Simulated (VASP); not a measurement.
**Mg2Sn: relaxation of cell and atoms with r2SCAN**

The system is Mg2Sn.

```
Mg Sn
1.0
     0.00000    3.38084    3.38084
     3.38084    0.00000    3.38084
     3.38084    3.38084    0.00000
Mg Sn
2 1
Direct
  0.25000 0.25000 0.25000
  0.75000 0.75000 0.75000
  0.00000 0.00000 0.00000
```

```json
{
 "Program": "VASP 6.6.1",
 "Task": "relaxation of cell and atoms",
 "Functional": "r2SCAN",
 "Potentials or basis": "VASP PAW PBE potentials, release 64 (Mg, Sn_d)",
 "Cutoff": "660 eV",
 "k mesh": "12 × 12 × 12",
 "Occupations": "gaussian, width 0.01 eV",
 "Spin": "no spin polarisation",
 "Target pressure": "1 GPa",
 "Dipole correction": "no",
 "Further INCAR settings": "ALGO = Normal; EDIFF = 1e-07; IBRION = 2; EDIFFG = -0.002; NSW = 100; ISIF = 3"
}
```

```
Relaxed volume                                             : 25.12 Å³/atom
Relaxed cell                                               : a = 4.741 Å, b = 4.741 Å, c = 4.741 Å, α = 60.00°, β = 60.00°, γ = 60.00°
Space group after relaxing (to 0.1 Å)                      : Fm-3m (No. 225)
Energy change on relaxing (the run minimises the enthalpy) : +1.5 meV/atom
Ionic steps                                                : 3
Pressure after relaxing                                    : 1.0 GPa
```

Step by step:
```tsv
step	energy change (eV)	largest force (eV/Å)	pressure (GPa)	volume (Å³)
1	0.0000	0.0000	-0.21	77.29
2	0.0062	0.0000	1.17	75.13
3	0.0045	0.0000	1.00	75.37
```

Final structure:
```
CELL_PARAMETERS angstrom
0.00000 3.35263 3.35263
3.35263 0.00000 3.35263
3.35263 3.35263 0.00000
ATOMIC_POSITIONS crystal
Mg 0.25000 0.25000 0.25000
Mg 0.75000 0.75000 0.75000
Sn 0.00000 0.00000 0.00000
```

Levels at points of the mesh, in eV from the Fermi level:
```
           k point  band 7  band 8  band 9  band 10  band 11  band 12
(0.00, 0.00, 0.00)   -0.10   -0.10   -0.10     2.06     2.34     2.34
(0.50, 0.00, 0.00)   -5.14   -0.99   -0.99     1.13     2.41     2.41
(0.50, 0.50, 0.00)   -4.89   -2.34   -2.34     0.12     0.30     7.92
```

Run time: 22 min on 1 thread of Oxide Virtual Turin-like Processor, with other jobs on the host, peak memory 0.32 GiB.

Caveat: the cell is relaxed towards a set pressure, so the run minimises the enthalpy, not the energy; the PAW data sets were made with another functional, which shifts forces and pressure a little; spin-orbit coupling is left out, which moves the levels of the heavy elements.
